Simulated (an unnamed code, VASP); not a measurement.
**BeTe: VASP beside the unnamed code**

The input POSCAR:

```
BeTe
1.0
    0.0000000000      2.8286229065      2.8286229065
    2.8286229065      0.0000000000      2.8286229065
    2.8286229065      2.8286229065      0.0000000000
Be Te
1 1
Direct
    0.0000000000      0.0000000000      0.0000000000
    0.2500000000      0.2500000000      0.2500000000
```

INCAR.step1

```
SYSTEM = BeTe
ALGO = Normal
EDIFF = 1E-5
ENCUT = 520
GGA = PE
ISIF = 2
ISMEAR = 0
LASPH = .TRUE.
LCHARG = .FALSE.
LREAL = .FALSE.
LWAVE = .TRUE.
NBANDS = 11
NELM = 100
PREC = Accurate
SIGMA = 0.01
```

Contents of INCAR.step2:

```
SYSTEM = BeTe
AEXX = 0.25
ALGO = Normal
EDIFF = 1E-6
ENCUT = 520
ISIF = 2
ISMEAR = 0
ISTART = 1
LASPH = .TRUE.
LCHARG = .FALSE.
LHFCALC = .TRUE.
LMIXTAU = .TRUE.
LREAL = .FALSE.
LWAVE = .FALSE.
METAGGA = R2SCAN
NBANDS = 11
NELM = 100
PREC = Accurate
PRECFOCK = Normal
SIGMA = 0.01
```

File KPOINTS:

```
k-points
0
G
  6 6 6
  0 0 0
```

Input for the unnamed code:

```yaml
crystal:
  lattice:
    - [0.0, 2.8286229065, 2.8286229065]
    - [2.8286229065, 0.0, 2.8286229065]
    - [2.8286229065, 2.8286229065, 0.0]
  atoms:
    - { symbol: Be, position: [0.0, 0.0, 0.0] }
    - { symbol: Te, position: [0.25, 0.25, 0.25] }
kpoints:
  mp_grid: { grid: [6, 6, 6] }
  band_path:
    path:
      - [0.0, 0.0, 0.0]
      - [-0.5, -0.5, 0.0]
      - [-0.375, -0.375, 0.25]
      - [-0.375, 0.0, 0.375]
      - [0.0, 0.0, 0.5]
      - [-0.5, -0.25, 0.25]
    npoints: 1
hamiltonian:
  xc: r2scan0
scf:
  occupations: { method: fixed }
  n_extra_bands: 4
output:
  forces: true
  stress: true
  eigenvalues: true
```

Alike in both runs: task single point; functional r2SCAN0; k mesh 6 × 6 × 6; no spin polarisation.

```csv
,VASP,unnamed code
version,VASP 6.6.1,unnamed code
potentials or method,"VASP PAW PBE potentials, release 64 (Be, Te)","plane waves, PAW"
plane-wave cutoff (eV),520,500
occupations,"gaussian, width 0.01 eV",fixed
valence electrons in the cell,8,18
```

|  | VASP | unnamed code | unnamed code less VASP |
| --- | --- | --- | --- |
| gap on the k mesh at the Fermi level (eV) | 3.55 | 3.55 | -0.007 |
| pressure (GPa) | -0.9 | -0.8 | +0.15 |

VASP's potentials were made for PBE, not for r2SCAN0. VASP's potentials hold 8 valence electrons a cell and the unnamed code's 18, so a difference there can come from the potentials and not from the codes. The unnamed code's warnings: stress exchange threshold loose, stress scf threshold loose.

Neither program's run includes spin-orbit coupling.

Time and hardware:

|  | VASP | unnamed code |
| --- | --- | --- |
| wall time | not given | 51 s |
| run on | 1 core | 2 threads |
| processor | AMD EPYC 7R13 (Zen 3) | not recorded |
| launch command | `mpirun -np 1 vasp_std > vasp.out` | `dft run input.yaml --threads 2 --pin off --max-ram 2211MiB --backend cpu --events-out ev --progress --plain --runs-dir out` |

Each time is that of a single run on a host shared with other jobs, which can slow it. A time includes anything else that the run computed. The unnamed code was a development build. These times show the scale of the cost.
